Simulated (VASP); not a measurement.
# Li (Fm-3m) in VASP: notebook

Runs on Li. Level: PBEsol. Tasks: single point.

Everything below comes from runs of VASP 6.6.1. Logs are shortened: lines on timing, memory, paths and dates and some standing lists are left out, and cuts for length are marked.

## Step 1: The cell of the first run

Symmetry: Fm-3m, No. 225, cubic system. Conventional cell: a = 4.397 Å, b = 4.397 Å, c = 4.397 Å, α = 90.00°, β = 90.00°, γ = 90.00°. Within 4.1 Å of Li (site symmetry m-3m) lie 12 Li at 3.11 Å.

This isn't the form of Li at room conditions, which is bcc.

## Step 2: Single point, PBEsol (21.25 Å³/atom)

The input, INCAR:

```
SYSTEM = Li
PREC = Accurate
ENCUT = 750
EDIFF = 1E-6
ISMEAR = 0
SIGMA = 0.05
LREAL = .FALSE.
LASPH = .TRUE.
NELM = 120
ALGO = Normal
ISIF = 2
LWAVE = .FALSE.
LCHARG = .TRUE.
GGA = PS
LELF = .TRUE.
LVHAR = .TRUE.
NBANDS = 8
GGA_COMPAT = .FALSE.
```

The input, KPOINTS:

```
regular mesh
0
G
  18 18 18
  0 0 0
```

The input, POSCAR:

```
Li
1.0
    0.0000000000      2.1984770787      2.1984770787
    2.1984770787      0.0000000000      2.1984770787
    2.1984770787      2.1984770787      0.0000000000
Li
1
Direct
    0.0000000000      0.0000000000      0.0000000000
```

Potentials or basis: VASP PAW PBE potentials, release 64 (Li_sv).

Launch:

```
$ cat potpaw_PBE.64/Li_sv/POTCAR > POTCAR
$ mpirun -np 1 vasp_std > vasp.out
```

OUTCAR:

```text
SYSTEM = Li
   PREC = Accurate
   ENCUT = 750
   EDIFF = 1E-6
   ISMEAR = 0
   LREAL = .FALSE.
   LASPH = .TRUE.
   NELM = 120
   ISIF = 2
   GGA = PS

 ion  position               nearest neighbor table
   1  0.000  0.000  0.000-

  LATTYP: Found a face centered cubic cell.
 ALAT       =     4.3969541574

  Lattice vectors:

 A1 = (   0.0000000000,   2.1984770787,   2.1984770787)
 A2 = (   2.1984770787,   0.0000000000,   2.1984770787)
 A3 = (   2.1984770787,   2.1984770787,   0.0000000000)

Analysis of symmetry for initial positions (statically):
=====================================================================
 Subroutine PRICEL returns:
 Original cell was already a primitive cell.

 Routine SETGRP: Setting up the symmetry group for a
 face centered cubic supercell.

 Subroutine GETGRP returns: Found 48 space group operations
 (whereof 48 operations were pure point group operations)
 out of a pool of 48 trial point group operations.

The static configuration has the point symmetry O_h .

Analysis of symmetry for dynamics (positions and initial velocities):
=====================================================================
 Subroutine PRICEL returns:
 Original cell was already a primitive cell.

 Routine SETGRP: Setting up the symmetry group for a
 face centered cubic supercell.

 Subroutine GETGRP returns: Found 48 space group operations
 (whereof 48 operations were pure point group operations)
 out of a pool of 48 trial point group operations.

The dynamic configuration has the point symmetry O_h .

 Subroutine INISYM returns: Found 48 space group operations
 (whereof 48 operations are pure point group operations),
 and found     1 'primitive' translations

----------------------------------------------------------------------------------------

                                     Primitive cell

  volume of cell :      21.2518

  direct lattice vectors                    reciprocal lattice vectors
     0.000000000  2.198477079  2.198477079    -0.227430163  0.227430163  0.227430163
     2.198477079  0.000000000  2.198477079     0.227430163 -0.227430163  0.227430163
     2.198477079  2.198477079  0.000000000     0.227430163  0.227430163 -0.227430163

  length of vectors
     3.109116101  3.109116101  3.109116101     0.393920597  0.393920597  0.393920597

  position of ions in fractional coordinates (direct lattice)
     0.000000000  0.000000000  0.000000000

  ion indices of the primitive-cell ions
   primitive index   ion index
                 1           1

----------------------------------------------------------------------------------------

 KPOINTS: regular mesh

Automatic generation of k-mesh.
 Grid dimensions read from file:
 generate k-points for:   18   18   18

 Generating k-lattice:

  Cartesian coordinates                     Fractional coordinates (reciprocal lattice)
    -0.012635009  0.012635009  0.012635009     0.055555556  0.000000000  0.000000000
     0.012635009 -0.012635009  0.012635009     0.000000000  0.055555556  0.000000000
     0.012635009  0.012635009 -0.012635009     0.000000000  0.000000000  0.055555556

  Length of vectors
     0.021884478  0.021884478  0.021884478

  Shift w.r.t. Gamma in fractional coordinates (k-lattice)
     0.000000000  0.000000000  0.000000000

 Subroutine IBZKPT returns following result:
 ===========================================

 Found    195 irreducible k-points:

 Following reciprocal coordinates:
            Coordinates               Weight
  0.000000  0.000000  0.000000      1.000000
  0.055556  0.000000  0.000000      8.000000
  0.111111  0.000000  0.000000      8.000000
  0.166667  0.000000  0.000000      8.000000
  0.222222  0.000000  0.000000      8.000000
  0.277778  0.000000  0.000000      8.000000
[... 16 lines left out ...]
 -0.277778  0.055556  0.000000     24.000000
 -0.222222  0.055556  0.000000     24.000000
 [... further k-points ...]
   k-points           NKPTS =    195   k-points in BZ     NKDIM =    195   number of bands    NBANDS=      8
   number of dos      NEDOS =    301   number of ions     NIONS =      1
   total plane-waves  NPLWV =  21952
   dimension x,y,z NGX =    28 NGY =   28 NGZ =   28
   dimension x,y,z NGXF=    56 NGYF=   56 NGZF=   56
   ions per type =               1
   NGX,Y,Z   is equivalent  to a cutoff of  14.97, 14.97, 14.97 a.u.
   NGXF,Y,Z  is equivalent  to a cutoff of  29.94, 29.94, 29.94 a.u.
 SYSTEM =  Li
   PREC   = accura    normal or accurate (medium, high low for compatibility)
   ISTART =      0    job   : 0-new  1-cont  2-samecut
   ICHARG =      2    charge: 1-file 2-atom 10-const
   ISPIN  =      1    spin polarized calculation?
   LNONCOLLINEAR =      F non collinear calculations
   LSORBIT =      F    spin-orbit coupling
   LASPH  =      T    aspherical Exc in radial PAW
   ENCUT  =  750.0 eV  55.12 Ry    7.42 a.u.   6.94  6.94  6.94*2*pi/ulx,y,z
   NELM   =    120;   NELMIN=  2; NELMDL= -5     # of ELM steps
   EDIFF  = 0.1E-05   stopping-criterion for ELM
   LREAL  =      F    real-space projection
   EDIFFG = 0.1E-04   stopping-criterion for IOM
   NSW    =      0    number of steps for IOM
   IBRION =     -1    ionic relax: 0-MD 1-quasi-New 2-CG
   NFREE  =      0    steps in history (QN), initial steepest desc. (CG)
   ISIF   =      2    stress and relaxation
   ISYM   =      2    0-nonsym 1-usesym 2-fastsym
   POTIM  = 0.5000    time-step for ionic-motion
   TEBEG  =    0.0;   TEEND  =   0.0 temperature during run
   PSTRESS=    0.0 pullay stress
   NELECT =       3.0000    total number of electrons
   NUPDOWN=      -1.0000    fix difference up-down
   EMIN   =  10.00;   EMAX   =-10.00  energy-range for DOS
   EFERMI =   0.00;   METHOD = LEGACY
   ISMEAR =     0;   SIGMA  =   0.05  broadening in eV -4-tet -1-fermi 0-gaus
   EFERMI_NEDOS =   21; number of points for ismear=-14 and -15
   IALGO  =     38    algorithm
   IMIX   =      4    mixing-type and parameters
     AMIX     =   0.40;   BMIX     =  1.00
     AMIX_MAG =   1.60;   BMIX_MAG =  1.00
  volume/ion in A,a.u.               =      21.25       143.41
  Fermi-wavevector in a.u.,A,eV,Ry     =   0.852413  1.610827  9.886097  0.726608
  Thomas-Fermi vector in A             =   1.968697
   LORBIT       =      0    0 simple, 1 ext, 2 COOP (PROOUT), +10 PAW based schemes
   GGA     = PS    functional components
   LHFCALC =     F    Hartree Fock is set to
   AEXX    =    0.0000 exact exchange contribution
   IVDW    =     0    specifies the selected vdW correction
   LEPSILON=     F    determine dielectric tensor
   LRPA    =     F    only Hartree local field effects (RPA)
 non-spin polarized calculation
 Gauss-broadening in eV      SIGMA  =   0.05
  energy-cutoff  :      750.00
  volume of cell :       21.25
 maximum number of plane-waves:      1005
   NGX = 13   NGY = 13   NGZ = 13

 number of electron       2.9999998 magnetization

 Free energy of the ion-electron system (eV)
  ---------------------------------------------------
  ext. energy  EPLUGINS =         0.00000000
  ---------------------------------------------------
  free energy    TOTEN  =        -1.96798609 eV

  energy without entropy =       -1.96749033  energy(sigma->0) =       -1.96773821

 E-fermi :   0.5117     XC(G=0):  -6.9034

 val. band max:        0.5003241083   @ k =   0.5000   0.0000   0.0000
 cond. band min:       0.5231549809   @ k =   0.5000   0.0556   0.0000
 fundamental gap:      0.0228308726
 Fermi energy:         0.5117362191

 k-point     1 :       0.0000    0.0000    0.0000
  band No.  band energies     occupation
      1     -45.4866      2.00000
      2      -3.0057      2.00000
      3      14.4052      0.00000
      4      14.4052      0.00000
      5      14.4052      0.00000
      6      18.1717      0.00000
      7      18.1717      0.00000
      8      18.1717      0.00000

 k-point     2 :       0.0556    0.0000    0.0000
  band No.  band energies     occupation
      1     -45.4861      2.00000
      2      -2.9512      2.00000
      3      13.7984      0.00000
      4      14.2790      0.00000
      5      14.2790      0.00000
      6      17.5734      0.00000
      7      18.3935      0.00000
      8      18.3935      0.00000

 k-point     3 :       0.1111    0.0000    0.0000
  band No.  band energies     occupation
      1     -45.4847      2.00000
      2      -2.7885      2.00000
      3      12.3680      0.00000
      4      13.9808      0.00000
      5      13.9808      0.00000
      6      17.3985      0.00000
      7      18.9254      0.00000
      8      18.9254      0.00000

 k-point     4 :       0.1667    0.0000    0.0000
  band No.  band energies     occupation
      1     -45.4826      2.00000
      2      -2.5174      2.00000
      3      10.6925      0.00000
      4      13.6388      0.00000
      5      13.6388      0.00000
      6      17.5545      0.00000
      7      19.3274      0.00000
      8      19.3274      0.00000

 k-point     5 :       0.2222    0.0000    0.0000
  band No.  band energies     occupation
      1     -45.4800      2.00000
      2      -2.1385      2.00000
      3       9.0208      0.00000
      4      13.3294      0.00000
      5      13.3294      0.00000
      6      17.7972      0.00000
      7      18.9733      0.00000
      8      18.9733      0.00000
[... 177 lines left out ...]
 k-point    22 :      -0.3333    0.0556    0.0000
  band No.  band energies     occupation
      1     -45.4737      2.00000
      2      -0.8149      2.00000
      3       5.5663      0.00000
      4      12.0702      0.00000
      5      13.1999      0.00000
      6      16.5297      0.00000
      7      17.1469      0.00000
      8      19.1807      0.00000

 k-point    23 :      -0.2778    0.0556    0.0000
  band No.  band energies     occupation
      1     -45.4761      2.00000
      2      -1.4219      2.00000
      3       6.9633      0.00000
      4      12.1341      0.00000
      5      13.5088      0.00000
      6      17.1015      0.00000
      7      17.6275      0.00000
      8      19.0636      0.00000

 k-point    24 :      -0.2222    0.0556    0.0000
  band No.  band energies     occupation
      1     -45.4788      2.00000
      2      -1.9392      2.00000
      3       8.5006      0.00000
      4      12.3052      0.00000
      5      13.8253      0.00000
      6      17.5711      0.00000
      7      18.2764      0.00000
      8      18.8617      0.00000

 [... further k-points ...]

------------------------ aborting loop because EDIFF is reached ----------------------------------------

  FORCE on cell =-STRESS in cart. coord.  units (eV):
  Direction    XX          YY          ZZ          XY          YZ          ZX
  --------------------------------------------------------------------------------------
  -------------------------------------------------------------------------------------
  Total       -0.1017262     -0.1017262     -0.1017262      0.0000000     -0.0000000     -0.0000000
  in kB       -7.6691594     -7.6691594     -7.6691594      0.0000000     -0.0000000     -0.0000000
  external PRESSURE =      -7.6691594 kB  Pullay stress =       0.0000000 kB

 VOLUME and BASIS-vectors are now :
 -----------------------------------------------------------------------------
  energy-cutoff  :      750.00
  volume of cell :       21.25
      direct lattice vectors                 reciprocal lattice vectors
     0.000000000  2.198477079  2.198477079    -0.227430163  0.227430163  0.227430163
     2.198477079  0.000000000  2.198477079     0.227430163 -0.227430163  0.227430163
     2.198477079  2.198477079  0.000000000     0.227430163  0.227430163 -0.227430163

 POSITION                                       TOTAL-FORCE (eV/Angst)
 -----------------------------------------------------------------------------------
      0.00000      0.00000      0.00000         0.000000      0.000000      0.000000
 -----------------------------------------------------------------------------------
    total drift:                               -0.000000     -0.000000     -0.000000

  FREE ENERGIE OF THE ION-ELECTRON SYSTEM (eV)
  ---------------------------------------------------
  free  energy   TOTEN  =        -1.9679860936 eV

  energy  without entropy=       -1.9674903324  energy(sigma->0) =       -1.96773821
```

Wall time 28 s (1 thread of Intel Xeon 8481C, shared host); peak memory 0.18 GiB.

What came out:

| Item | Value |
| --- | --- |
| Free energy | -1.9680 eV |
| Pressure | -0.8 GPa |
| Band gap on the k mesh | zero (an odd number of electrons rules out a gap without spin polarisation) |

Levels at points of the mesh, in eV from the Fermi level:
```csv
k point,band 1,band 2,band 3,band 4,band 5,band 6,band 7
"(0.00, 0.00, 0.00)",-46.00,-3.52,13.89,13.89,13.89,17.66,17.66
"(0.50, 0.00, 0.00)",-45.98,-0.01,2.76,12.23,12.23,16.06,16.06
"(0.50, 0.50, 0.00)",-45.98,1.48,4.52,8.17,8.17,10.30,14.77
```

Caveat: the PAW data sets were made with another functional, which shifts forces and pressure a little.

## Step 3: Single point, PBEsol

This run uses another cell than the first one, of 21.35 Å³/atom.

The input, INCAR:

```
SYSTEM = Li
  PREC = Accurate
  ENCUT = 750
  EDIFF = 1E-6
  ISMEAR = 0
  SIGMA = 0.05
  LREAL = .False.
  LASPH = .True.
  NELM = 120
  ALGO = Normal
  ISIF = 2
  LWAVE = .False.
  LCHARG = .False.
  GGA = PS
  NBANDS = 8
  GGA_COMPAT = .False.
```

The input, KPOINTS:

```
regular mesh
0
Gamma
  18 18 18
  0 0 0
```

The input, POSCAR:

```
Li
1.0
    0.0000000000      2.2020000000      2.2020000000
    2.2020000000      0.0000000000      2.2020000000
    2.2020000000      2.2020000000      0.0000000000
Li
1
Direct
    0.0000000000      0.0000000000      0.0000000000
```

Potentials or basis: VASP PAW PBE potentials, release 64 (Li_sv).

Launch:

```
$ cat potpaw_PBE.64/Li_sv/POTCAR > POTCAR
$ mpirun -np 1 vasp_std > vasp.out
```

Run time: 30 s. Hardware: 1 thread of Intel Xeon (Emerald Rapids), shared host; peak memory 0.18 GiB.

The run converged. Its results:

```yaml
Free_energy: -1.9675 eV
Pressure: -0.8 GPa
Band_gap_on_the_k_mesh: zero (an odd number of electrons rules out a gap without spin polarisation)
```

Levels at points of the mesh, in eV from the Fermi level:
| k point | band 1 | band 2 | band 3 | band 4 | band 5 |
| --- | --- | --- | --- | --- | --- |
| (0.00, 0.00, 0.00) | -46.01 | -3.51 | 13.85 | 13.85 | 13.85 |
| (0.50, 0.00, 0.00) | -45.99 | -0.01 | 2.74 | 12.19 | 12.19 |
| (0.50, 0.50, 0.00) | -45.99 | 1.48 | 4.51 | 8.14 | 8.14 |

Caveat: the PAW data sets were made with another functional, which shifts forces and pressure a little.

The gap in the log of VASP goes by the Fermi energy; the results here count the filled bands.